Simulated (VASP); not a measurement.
# Cr: relaxation of shape and atoms at fixed volume with PBE

Cr:

```
CELL_PARAMETERS angstrom
2.09975 0.00000 0.00000
-1.04988 1.81844 0.00000
0.00000 0.00000 3.74865
ATOMIC_POSITIONS crystal
Cr 0.33333 0.66667 0.25000
Cr 0.66667 0.33333 0.75000
```

```
Program                : VASP 6.6.1
Task                   : relaxation of shape and atoms at fixed volume
Functional             : PBE
Potentials or basis    : VASP PAW PBE potentials, release 64 (Cr_pv)
Cutoff                 : 600 eV
k mesh                 : 17 × 17 × 9
Occupations            : fermi-dirac, width 0.1 eV
Spin                   : no spin polarisation
Dipole correction      : no
Further INCAR settings : ALGO = Normal; EDIFF = 1e-06; IBRION = 2; EDIFFG = -0.005; NSW = 50; ISIF = 4
```

The energy gained by relaxing is 27.2 meV/atom and the ionic steps are 20. The pressure after relaxing is 327.3 GPa. The band gap on the k mesh is zero (band 12 reaches 20.86 eV, above the bottom of band 13 at 17.91 eV).

The path:
```csv
step,energy change (eV),largest force (eV/Å),pressure (GPa),volume (Å³)
1,0.0000,0.0000,333.79,14.31
2,-0.0543,0.0000,327.72,14.31
3,-0.0543,0.0000,327.69,14.31
4,-0.0543,0.0000,327.69,14.31
5,-0.0543,0.0000,327.70,14.31
6,-0.0543,0.0000,327.70,14.31
7,-0.0543,0.0000,327.70,14.31
8,-0.0543,0.0000,327.70,14.31
9,-0.0543,0.0000,327.69,14.31
10,-0.0543,0.0000,327.69,14.31
11,-0.0543,0.0000,327.69,14.31
12,-0.0543,0.0000,327.69,14.31
13,-0.0543,0.0000,327.69,14.31
14,-0.0543,0.0000,327.69,14.31
15,-0.0543,0.0000,327.68,14.31
16,-0.0543,0.0000,327.67,14.31
17,-0.0543,0.0000,327.64,14.31
18,-0.0543,0.0000,327.59,14.31
19,-0.0543,0.0000,327.51,14.31
20,-0.0544,0.0000,327.32,14.31
```

Final structure:
```
CELL_PARAMETERS angstrom
2.16047 0.00000 0.00000
-1.08023 1.87102 0.00000
0.00000 0.00000 3.54092
ATOMIC_POSITIONS crystal
Cr 0.33333 0.66667 0.25000
Cr 0.66667 0.33333 0.75000
```

Levels at points of the mesh, in eV from the Fermi level:
| k point | band 9 | band 10 | band 11 | band 12 | band 13 | band 14 | band 15 | band 16 |
| --- | --- | --- | --- | --- | --- | --- | --- | --- |
| (0.00, 0.00, 0.00) | -1.42 | -1.24 | -1.24 | -0.23 | -0.23 | 1.00 | 1.00 | 3.29 |

Run time: 2.2 min on 1 thread of Intel(R) Xeon(R) Platinum 8559C (Emerald Rapids), on a shared host, peak memory 0.16 GiB.

Caveat: the run has no spin polarisation. Spin polarisation is off, so any magnetic state and its effect on volume and gap are missing.
